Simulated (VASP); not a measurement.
# Zn14SnO16 (a cell with a defect) in VASP: a series of runs

Zn14SnO16 (a cell with a defect) is run at these levels: r2SCAN; tasks: single point.

Program: VASP 6.6.1. These are calculated values, not measurements. Logs are shortened: lines on timing, memory, paths and dates and some standing lists are left out, and cuts for length are marked.

### Step 1. The cell of the first run

The cell holds a defect, 31 atoms: a = 6.560 Å, b = 6.560 Å, c = 10.588 Å, α = 90.00°, β = 90.00°, γ = 120.00°.

### Step 2. Single point, r2SCAN

POSCAR

```
Zn14SnO16
1.0
    6.5598299800      0.0000000000      0.0000000000
   -3.2799149900      5.6809794100      0.0000000000
    0.0000000000      0.0000000000     10.5880969600
Sn Zn O
1 14 16
Direct
    0.3528204500      0.1748817800      0.2594090900
    0.1660003400      0.3362654200     -0.0095730800
    0.3351807300      0.1656351700      0.7402705000
    0.1400141400      0.3314144200      0.5018304400
    0.3486929300      0.6717797000      0.2570008300
    0.1663149600      0.8341549400     -0.0098383100
    0.3355579600      0.6650087900      0.7470843900
    0.1400618800      0.8117160500      0.5036751000
    0.8372297900      0.1592552500      0.2576627600
    0.6691895700      0.3365100400     -0.0354509000
    0.8324585900      0.1614273300      0.7432870900
    0.8373154300      0.6696642900      0.2577212700
    0.6666643700      0.8353491100     -0.0019198900
    0.8314898700      0.6661562500      0.7436010600
    0.6650806100      0.8359525000      0.4975904500
    0.3019715600      0.1516675500      0.4408024800
    0.1788927400      0.3356823700      0.1897261800
    0.3277137100      0.1654437500      0.9456687400
    0.1664874200      0.3323682800      0.6905421500
    0.3251773700      0.6640492700      0.4409000800
    0.1781366700      0.8405175200      0.1900878400
    0.3344649100      0.6682917300      0.9402244800
    0.1660232000      0.8312185000      0.6929892500
    0.8253213700      0.1590621100      0.4362120300
    0.6766335400      0.3376467900      0.1847459500
    0.8378467000      0.1635102400      0.9426182400
    0.6681268700      0.3321118200      0.7313611700
    0.8268244100      0.6739635200      0.4360728000
    0.6697611300      0.8327291600      0.1873709200
    0.8379984900      0.6766738600      0.9431274300
    0.6648595700      0.8311775400      0.6895513700
```

INCAR.step1

```
SYSTEM = Zn14SnO16
ALGO = Normal
EDIFF = 1E-5
ENCUT = 580
GGA = PE
GGA_COMPAT = .False.
ISMEAR = -1
LASPH = .True.
LCHARG = .False.
LREAL = Auto
LWAVE = .True.
NBANDS = 160
NELM = 120
PREC = Accurate
SIGMA = 0.01
```

INCAR.step2

```
SYSTEM = Zn14SnO16
ALGO = Normal
EDIFF = 1E-6
ENCUT = 580
GGA_COMPAT = .False.
ISIF = 2
ISMEAR = -1
ISTART = 1
LASPH = .True.
LCHARG = .True.
LELF = .True.
LMIXTAU = .True.
LREAL = Auto
LVHAR = .True.
LWAVE = .False.
METAGGA = R2SCAN
NBANDS = 160
NELM = 120
PREC = Accurate
SIGMA = 0.01
```

KPOINTS

```
Automatic mesh
0
Gamma
  1 1 1
  0.25 0.25 0.25
```

Potentials or basis: VASP PAW PBE potentials, release 64 (Sn_d, Zn, O).

Launch:

```
> cat potpaw_PBE.64/Sn_d/POTCAR potpaw_PBE.64/Zn/POTCAR potpaw_PBE.64/O/POTCAR > POTCAR
> cp INCAR.step1 INCAR
> mpirun -np 1 vasp_std > vasp.out
> cp INCAR.step2 INCAR
> mpirun -np 1 vasp_std > vasp.out
```

OUTCAR:

```text
SYSTEM = Zn14SnO16
   EDIFF = 1E-6
   ENCUT = 580
   ISIF = 2
   ISMEAR = -1
   ISTART = 1
   LASPH = .True.
   LREAL = Auto
   METAGGA = R2SCAN
   NELM = 120
   PREC = Accurate

 ion  position               nearest neighbor table
   1  0.353  0.175  0.259-  16 1.94  25 2.00  21 2.04  17 2.04  12 3.21   9 3.23   5 3.27   5 3.29
                             8 3.31   4 3.32   9 3.33  12 3.35
   2  0.166  0.336  0.990-  26 1.93  18 1.95  22 1.96  17 2.11
   3  0.335  0.166  0.740-  27 1.89  23 1.96  19 1.98  18 2.18  10 3.04
   4  0.140  0.331  0.502-  24 1.92  20 2.00  19 2.01  16 2.05   1 3.32
   5  0.349  0.672  0.257-  20 1.95  29 1.97  17 2.04  21 2.05   1 3.27   1 3.29
   6  0.166  0.834  0.990-  30 1.93  18 1.94  22 1.97  21 2.12
   7  0.336  0.665  0.747-  31 1.97  19 1.98  23 1.99  22 2.05
   8  0.140  0.812  0.504-  28 1.92  20 2.01  23 2.01  16 2.04   1 3.31
   9  0.837  0.159  0.258-  24 1.89  29 2.00  17 2.07  25 2.08   1 3.23   1 3.33
  10  0.669  0.337  0.965-  30 1.95  18 1.95  26 1.95  25 2.33  27 2.47  14 3.00  11 3.03   3 3.04

  11  0.832  0.161  0.743-  27 1.91  31 1.96  19 1.98  26 2.11  10 3.03
  12  0.837  0.670  0.258-  28 1.89  29 2.02  25 2.04  21 2.06   1 3.21   1 3.35
  13  0.667  0.835  0.998-  26 1.96  30 1.96  22 1.98  29 2.00
  14  0.831  0.666  0.744-  27 1.90  31 1.97  23 1.97  30 2.11  10 3.00
  15  0.665  0.836  0.498-  24 1.95  28 1.95  20 2.02  31 2.03
  16  0.302  0.152  0.441-   1 1.94   8 2.04   4 2.05
  17  0.179  0.336  0.190-   5 2.04   1 2.04   9 2.07   2 2.11
  18  0.328  0.165  0.946-   6 1.94   2 1.95  10 1.95   3 2.18
  19  0.166  0.332  0.691-   3 1.98  11 1.98   7 1.98   4 2.01
  20  0.325  0.664  0.441-   5 1.95   4 2.00   8 2.01  15 2.02
  21  0.178  0.841  0.190-   1 2.04   5 2.05  12 2.06   6 2.12
  22  0.334  0.668  0.940-   2 1.96   6 1.97  13 1.98   7 2.05
  23  0.166  0.831  0.693-   3 1.96  14 1.97   7 1.99   8 2.01
  24  0.825  0.159  0.436-   9 1.89   4 1.92  15 1.95
  25  0.677  0.338  0.185-   1 2.00  12 2.04   9 2.08  10 2.33
  26  0.838  0.164  0.943-   2 1.93  10 1.95  13 1.96  11 2.11
  27  0.668  0.332  0.731-   3 1.89  14 1.90  11 1.91  10 2.47
  28  0.827  0.674  0.436-  12 1.89   8 1.92  15 1.95
  29  0.670  0.833  0.187-   5 1.97   9 2.00  13 2.00  12 2.02
  30  0.838  0.677  0.943-   6 1.93  10 1.95  13 1.96  14 2.11
  31  0.665  0.831  0.690-  11 1.96   7 1.97  14 1.97  15 2.03

  LATTYP: Found a hexagonal cell.
 ALAT       =     6.5598299800
 C/A-ratio  =     1.6140810040

  Lattice vectors:

 A1 = (   6.5598299800,   0.0000000000,   0.0000000000)
 A2 = (  -3.2799149900,   5.6809794100,   0.0000000000)
 A3 = (   0.0000000000,   0.0000000000,  10.5880969600)

Analysis of symmetry for initial positions (statically):
=====================================================================
 Subroutine PRICEL returns:
 Original cell was already a primitive cell.

 Routine SETGRP: Setting up the symmetry group for a
 hexagonal supercell.

 Subroutine GETGRP returns: Found  1 space group operations
 (whereof  1 operations were pure point group operations)
 out of a pool of 24 trial point group operations.

The static configuration has the point symmetry C_1 .

Analysis of symmetry for dynamics (positions and initial velocities):
=====================================================================
 Subroutine PRICEL returns:
 Original cell was already a primitive cell.

 Routine SETGRP: Setting up the symmetry group for a
 hexagonal supercell.

 Subroutine GETGRP returns: Found  1 space group operations
 (whereof  1 operations were pure point group operations)
 out of a pool of 24 trial point group operations.

The dynamic configuration has the point symmetry C_1 .

 Subroutine INISYM returns: Found  1 space group operations
 (whereof  1 operations are pure point group operations),
 and found     1 'primitive' translations

----------------------------------------------------------------------------------------

                                     Primitive cell

  volume of cell :     394.5788

  direct lattice vectors                    reciprocal lattice vectors
     6.559829980  0.000000000  0.000000000     0.152442975  0.088012993  0.000000000
    -3.279914990  5.680979410  0.000000000     0.000000000  0.176025986  0.000000000
     0.000000000  0.000000000 10.588096960     0.000000000  0.000000000  0.094445678

  length of vectors
     6.559829980  6.559829982 10.588096960     0.176025986  0.176025986  0.094445678

  position of ions in fractional coordinates (direct lattice)
     0.352820450  0.174881780  0.259409090
     0.166000340  0.336265420  0.990426920
     0.335180730  0.165635170  0.740270500
     0.140014140  0.331414420  0.501830440
     0.348692930  0.671779700  0.257000830
     0.166314960  0.834154940  0.990161690
[... 23 lines left out ...]
     0.837998490  0.676673860  0.943127430
     0.664859570  0.831177540  0.689551370

  ion indices of the primitive-cell ions
   primitive index   ion index
                 1           1
                 2           2
                 3           3
                 4           4
                 5           5
                 6           6
[... 23 lines left out ...]
                30          30
                31          31

----------------------------------------------------------------------------------------

 KPOINTS: Automatic mesh

Automatic generation of k-mesh.
 Grid dimensions read from file:
 generate k-points for:    1    1    1

 Generating k-lattice:

  Cartesian coordinates                     Fractional coordinates (reciprocal lattice)
     0.152442975  0.088012993  0.000000000     1.000000000  0.000000000  0.000000000
     0.000000000  0.176025986  0.000000000     0.000000000  1.000000000  0.000000000
     0.000000000  0.000000000  0.094445678     0.000000000  0.000000000  1.000000000

  Length of vectors
     0.176025986  0.176025986  0.094445678

  Shift w.r.t. Gamma in fractional coordinates (k-lattice)
     0.250000000  0.250000000  0.250000000

 Subroutine IBZKPT returns following result:
 ===========================================

 Found      6 irreducible k-points:

 Following reciprocal coordinates:
            Coordinates               Weight
  0.250000  0.250000  0.250000      2.000000
 -0.250000  0.500000  0.250000      2.000000
  0.500000  0.250000  0.250000      2.000000
 -0.250000 -0.250000  0.250000      2.000000
  0.250000  0.500000  0.250000      2.000000
  0.500000 -0.250000  0.250000      2.000000
   k-points           NKPTS =      6   k-points in BZ     NKDIM =      6   number of bands    NBANDS=    160
   number of dos      NEDOS =    301   number of ions     NIONS =     31
   total plane-waves  NPLWV = 244944
   dimension x,y,z NGX =    54 NGY =   54 NGZ =   84
   dimension x,y,z NGXF=   108 NGYF=  108 NGZF=  168
   ions per type =               1  14  16
   NGX,Y,Z   is equivalent  to a cutoff of  13.69, 13.69, 13.19 a.u.
   NGXF,Y,Z  is equivalent  to a cutoff of  27.37, 27.37, 26.38 a.u.
 SYSTEM =  Zn14SnO16
   PREC   = accura    normal or accurate (medium, high low for compatibility)
   ISTART =      1    job   : 0-new  1-cont  2-samecut
   ICHARG =      0    charge: 1-file 2-atom 10-const
   ISPIN  =      1    spin polarized calculation?
   LNONCOLLINEAR =      F non collinear calculations
   LSORBIT =      F    spin-orbit coupling
   LASPH  =      T    aspherical Exc in radial PAW
   ENCUT  =  580.0 eV  42.63 Ry    6.53 a.u.  12.88 12.88 20.79*2*pi/ulx,y,z
   NELM   =    120;   NELMIN=  2; NELMDL=  0     # of ELM steps
   EDIFF  = 0.1E-05   stopping-criterion for ELM
   LREAL  =      T    real-space projection
   EDIFFG = 0.1E-04   stopping-criterion for IOM
   NSW    =      0    number of steps for IOM
   IBRION =     -1    ionic relax: 0-MD 1-quasi-New 2-CG
   NFREE  =      0    steps in history (QN), initial steepest desc. (CG)
   ISIF   =      2    stress and relaxation
   ISYM   =      2    0-nonsym 1-usesym 2-fastsym
   POTIM  = 0.5000    time-step for ionic-motion
   TEBEG  =    0.0;   TEEND  =   0.0 temperature during run
   PSTRESS=    0.0 pullay stress
   NELECT =     278.0000    total number of electrons
   NUPDOWN=      -1.0000    fix difference up-down
   EMIN   =  10.00;   EMAX   =-10.00  energy-range for DOS
   EFERMI =   0.00;   METHOD = LEGACY
   ISMEAR =    -1;   SIGMA  =   0.01  broadening in eV -4-tet -1-fermi 0-gaus
   EFERMI_NEDOS =   21; number of points for ismear=-14 and -15
   IALGO  =     38    algorithm
   IMIX   =      4    mixing-type and parameters
     AMIX     =   0.40;   BMIX     =  1.00
     AMIX_MAG =   1.60;   BMIX_MAG =  1.00
  volume/ion in A,a.u.               =      12.73        85.90
  Fermi-wavevector in a.u.,A,eV,Ry     =   1.456728  2.752817 28.872339  2.122057
  Thomas-Fermi vector in A             =   2.573613
   LORBIT       =      0    0 simple, 1 ext, 2 COOP (PROOUT), +10 PAW based schemes
   METAGGA = R2SCAN    functional components
   LHFCALC =     F    Hartree Fock is set to
   AEXX    =    0.0000 exact exchange contribution
   IVDW    =     0    specifies the selected vdW correction
   LEPSILON=     F    determine dielectric tensor
   LRPA    =     F    only Hartree local field effects (RPA)
 non-spin polarized calculation
  energy-cutoff  :      580.00
  volume of cell :      394.58
 maximum number of plane-waves:     12519
 NGX is ok and might be reduce to    54
   NGX = 25   NGY = 25   NGZ = 41

 number of electron     277.9999987 magnetization

 Free energy of the ion-electron system (eV)
  ---------------------------------------------------
  ext. energy  EPLUGINS =         0.00000000
  ---------------------------------------------------
  free energy    TOTEN  =      -294.87832113 eV

  energy without entropy =     -294.87832113  energy(sigma->0) =     -294.87832113

 E-fermi :   1.3041     XC(G=0): -11.2725

 val. band max:        1.0220554402   @ k =   0.5000   0.2500   0.2500
 cond. band min:       3.3441749872   @ k =  -0.2500   0.5000   0.2500
 fundamental gap:      2.3221195470
 Fermi energy:         1.3041031599

 k-point     1 :       0.2500    0.2500    0.2500
  band No.  band energies     occupation
      1     -21.5570      2.00000
      2     -21.5294      2.00000
      3     -21.4245      2.00000
      4     -21.0114      2.00000
      5     -20.9744      2.00000
      6     -18.8913      2.00000
[... 913 lines left out ...]
    150       7.6489      0.00000
    151       7.7981      0.00000
 [bands above 151 left out]

------------------------ aborting loop because EDIFF is reached ----------------------------------------

  FORCE on cell =-STRESS in cart. coord.  units (eV):
  Direction    XX          YY          ZZ          XY          YZ          ZX
  --------------------------------------------------------------------------------------
  -------------------------------------------------------------------------------------
  Total       -7.9503215     -6.9466965     -8.4899252      0.1370894     -0.3053010     -0.7183432
  in kB      -32.2820842    -28.2068897    -34.4731317      0.5566481     -1.2396673     -2.9168149
  external PRESSURE =     -31.6540352 kB  Pullay stress =       0.0000000 kB

 VOLUME and BASIS-vectors are now :
 -----------------------------------------------------------------------------
  energy-cutoff  :      580.00
  volume of cell :      394.58
      direct lattice vectors                 reciprocal lattice vectors
     6.559829980  0.000000000  0.000000000     0.152442975  0.088012993  0.000000000
    -3.279914990  5.680979410  0.000000000     0.000000000  0.176025986  0.000000000
     0.000000000  0.000000000 10.588096960     0.000000000  0.000000000  0.094445678

 POSITION                                       TOTAL-FORCE (eV/Angst)
 -----------------------------------------------------------------------------------
      1.74084      0.99350      2.74665        -0.033193     -0.039787     -0.048383
     -0.01399      1.91032     10.48674         0.066426     -0.019117     -0.057433
      1.65546      0.94097      7.83806        -0.068702      0.045632     -0.031556
     -0.16854      1.88276      5.31343         0.048267      0.007207      0.064684
      0.08399      3.81637      2.72115        -0.078074      0.051097      0.036951
     -1.64496      4.73882     10.48393         0.070812     -0.041871     -0.068417
[... 23 lines left out ...]
      3.27769      3.84417      9.98592        -0.033433     -0.004274     -0.011001
      1.63517      4.72190      7.30104         0.022810     -0.019557      0.062093
 -----------------------------------------------------------------------------------
    total drift:                               -0.021613     -0.030696     -0.084354

  FREE ENERGIE OF THE ION-ELECTRON SYSTEM (eV)
  ---------------------------------------------------
  free  energy   TOTEN  =      -294.8783211317 eV

  energy  without entropy=     -294.8783211317  energy(sigma->0) =     -294.87832113
```

Wall time 63 min (1 thread of Intel Xeon 8259CL, shared host); peak memory 0.76 GiB.

What came out:

```
Free energy            : -294.8783 eV
Pressure               : -3.2 GPa
Largest force          : 0.244 eV/Å
Band gap on the k mesh : 2.32 eV
```

Forces in eV/Å, atoms in the order of the input:
```
Sn  -0.033 -0.040 -0.048
Zn   0.066 -0.019 -0.057
Zn  -0.069  0.046 -0.032
Zn   0.048  0.007  0.065
Zn  -0.078  0.051  0.037
Zn   0.071 -0.042 -0.068
Zn  -0.044  0.029 -0.032
Zn   0.016 -0.024 -0.016
Zn  -0.109  0.040  0.007
Zn   0.070 -0.059 -0.068
Zn  -0.056  0.039  0.047
Zn  -0.086  0.042  0.041
Zn   0.065 -0.028 -0.033
Zn  -0.055  0.017  0.011
Zn   0.035 -0.044  0.031
O   -0.123 -0.044 -0.190
O    0.147 -0.066  0.120
O   -0.007  0.019  0.014
O    0.015 -0.022  0.051
O   -0.041  0.001 -0.065
O    0.099  0.163  0.072
O   -0.043  0.014  0.014
O    0.033 -0.029 -0.098
O    0.189 -0.085 -0.128
O   -0.107 -0.167  0.117
O   -0.023  0.029  0.029
O   -0.005 -0.001  0.145
O    0.036  0.199 -0.065
O   -0.001 -0.001  0.048
O   -0.033 -0.004 -0.011
O    0.023 -0.020  0.062
```

Stress tensor (GPa, compression positive):
```
-3.23  0.06 -0.29
 0.06 -2.82 -0.12
-0.29 -0.12 -3.45
```

Levels at points of the mesh, in eV from the valence-band top:
| k point | band 136 | band 137 | band 138 | band 139 | band 140 | band 141 | band 142 | band 143 |
| --- | --- | --- | --- | --- | --- | --- | --- | --- |
| (0.25, 0.25, 0.25) | -0.59 | -0.56 | -0.35 | -0.01 | 2.33 | 3.68 | 4.12 | 4.35 |

Caveat: the k points lie up to 0.55 Å⁻¹ apart; the PAW data sets were made with another functional, which shifts forces and pressure a little; spin-orbit coupling is left out, which moves the levels of the heavy elements.

(Continued in part 2 of 2.)
